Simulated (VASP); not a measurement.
**Pb: relaxation of cell and atoms with LDA**

Pb:

```
CELL_PARAMETERS angstrom
-1.55232 1.55232 1.55232
1.55232 -1.55232 1.55232
1.55232 1.55232 -1.55232
ATOMIC_POSITIONS crystal
Pb 0.00000 0.00000 0.00000
```

This isn't the form of Pb at room conditions, which is fcc.

- Program: VASP 6.6.1
- Task: relaxation of cell and atoms
- Functional: LDA
- Potentials or basis: VASP PAW LDA potentials, release 64 (Pb_d)
- Cutoff: 500 eV
- k mesh: 17 × 17 × 17
- Occupations: fermi-dirac, width 0.08 eV
- Spin: no spin polarisation
- Target pressure: 180 GPa
- Dipole correction: no
- Further INCAR settings: ALGO = Normal; EDIFF = 1e-07; IBRION = 2; EDIFFG = -0.005; NSW = 60; ISIF = 3

- Relaxed volume: 14.88 Å³/atom
- Relaxed cell: a = 2.684 Å, b = 2.684 Å, c = 2.684 Å, α = 109.47°, β = 109.47°, γ = 109.47°
- Space group after relaxing (to 0.1 Å): Im-3m (No. 229)
- Energy change on relaxing (the run minimises the enthalpy): +89.5 meV/atom
- Ionic steps: 4
- Pressure after relaxing: 180.0 GPa
- Band gap on the k mesh: zero (bands 7 and 8 overlap by 14.76 eV)

Step by step:
```tsv
step	energy change (eV)	largest force (eV/Å)	pressure (GPa)	volume (Å³)
1	0.0000	0.0000	176.11	14.96
2	0.9448	0.0000	217.56	14.19
3	0.0874	0.0000	179.91	14.88
4	0.0895	0.0000	179.98	14.88
```

Final structure:
```cif
data_structure
_symmetry_space_group_name_H-M 'P 1'
_symmetry_Int_Tables_number 1
_cell_length_a 2.6839
_cell_length_b 2.6839
_cell_length_c 2.6839
_cell_angle_alpha 109.471
_cell_angle_beta 109.471
_cell_angle_gamma 109.471
_cell_volume 14.88
loop_
_atom_site_label
_atom_site_type_symbol
_atom_site_fract_x
_atom_site_fract_y
_atom_site_fract_z
_atom_site_occupancy
Pb1 Pb 0.00000 0.00000 0.00000 1
```

Levels at points of the mesh, in eV from the Fermi level:
```csv
k point,band 3,band 4,band 5,band 6,band 7,band 8,band 9,band 10,band 11
"(0.00, 0.00, 0.00)",-19.71,-19.65,-18.31,-18.31,10.26,10.26,10.26,16.14,16.14
```

Wall time 41 s on 1 thread of Intel Xeon 8481C (shared host), peak memory 0.15 GiB.

Caveat: the cell is relaxed towards a set pressure, so the run minimises the enthalpy, not the energy; spin-orbit coupling is left out, which moves the levels of the heavy elements.
